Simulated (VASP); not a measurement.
Set up this calculation in VASP 6.6.1, as the native input.

```
Task                   : single point
Functional             : PBE
Potentials or basis    : VASP PAW PBE potentials, release 64 (Ru_pv)
Cutoff                 : 520 eV
k mesh                 : 10 × 10 × 10
Occupations            : fermi-dirac, width 0.03 eV
Spin                   : no spin polarisation
Dipole correction      : no
Further INCAR settings : ALGO = Normal; EDIFF = 1e-06; NBANDS = 21
```

The structure of Ru lies in POSCAR:

```
Ru
1.0
    0.0000000000      2.7450456750      2.7450456750
    2.7450456750      0.0000000000      2.7450456750
    2.7450456750      2.7450456750      0.0000000000
Ru
2
Direct
    0.0000000000      0.0000000000      0.0000000000
    0.2500000000      0.2500000000      0.2500000000
```

This cell differs from its parent crystal: volume scaled by 1.02.

One way to write it, as run:

INCAR

```
SYSTEM = Ru
  PREC = Accurate
  ENCUT = 520
  EDIFF = 1E-6
  ISMEAR = -1
  SIGMA = 0.03
  LREAL = .False.
  LASPH = .True.
  NELM = 100
  ALGO = Normal
  ISIF = 2
  LWAVE = .False.
  LCHARG = .False.
  GGA = PE
  NBANDS = 21
```

KPOINTS

```
Automatic mesh
0
Gamma
  10 10 10
  0 0 0
```

Potentials or basis: VASP PAW PBE potentials, release 64 (Ru_pv).

The run is started by

```bash
$ cat potpaw_PBE.64/Ru_pv/POTCAR > POTCAR
$ mpirun -np 1 vasp_std > vasp.out
```

It gave:

```yaml
Pressure: -2.9 GPa
Band_gap_on_the_k_mesh: zero (band 14 reaches 7.24 eV, above the bottom of band 15 at 6.30 eV)
```

Wall time 60 s on 1 thread of Intel Xeon 8259CL (shared host), peak memory 0.18 GiB.
